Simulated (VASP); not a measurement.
## CdI2: single point with PBEsol

CdI2:

```
CELL_PARAMETERS angstrom
0.00000 3.79934 3.79934
3.79934 0.00000 3.79934
3.79934 3.79934 0.00000
ATOMIC_POSITIONS crystal
Cd 0.00000 0.00000 0.00000
I 0.25000 0.25000 0.25000
I 0.75000 0.75000 0.75000
```

```
Program             : VASP 6.6.1
Task                : single point
Functional          : PBEsol
Potentials or basis : VASP PAW PBE potentials, release 64 (Cd, I)
Cutoff              : 520 eV
k mesh              : 4 × 4 × 4
Occupations         : fermi-dirac, width 0.02 eV
Spin                : no spin polarisation
```

- Pressure: -1.3 GPa
- Band gap on the k mesh: zero (bands 13 and 14 overlap by 0.80 eV)

Levels at points of the mesh, in eV from the Fermi level:
```csv
k point,band 10,band 11,band 12,band 13,band 14,band 15,band 16,band 17
"(0.00, 0.00, 0.00)",-2.47,-1.07,-1.07,-1.07,-0.82,3.09,3.09,3.09
"(0.50, 0.00, 0.00)",-2.40,-2.40,-1.85,-1.85,1.67,4.96,4.96,5.84
"(0.50, 0.50, 0.00)",-3.59,-0.29,-0.29,-0.01,0.40,3.89,6.29,6.29
```

Wall time 13 s on 1 thread of Intel(R) Xeon(R) Platinum 8488C (Sapphire Rapids) (shared host), peak memory 0.24 GiB.

Caveat: the PAW data sets were made with another functional, which shifts forces and pressure a little; spin-orbit coupling is left out, which moves the levels of the heavy elements.
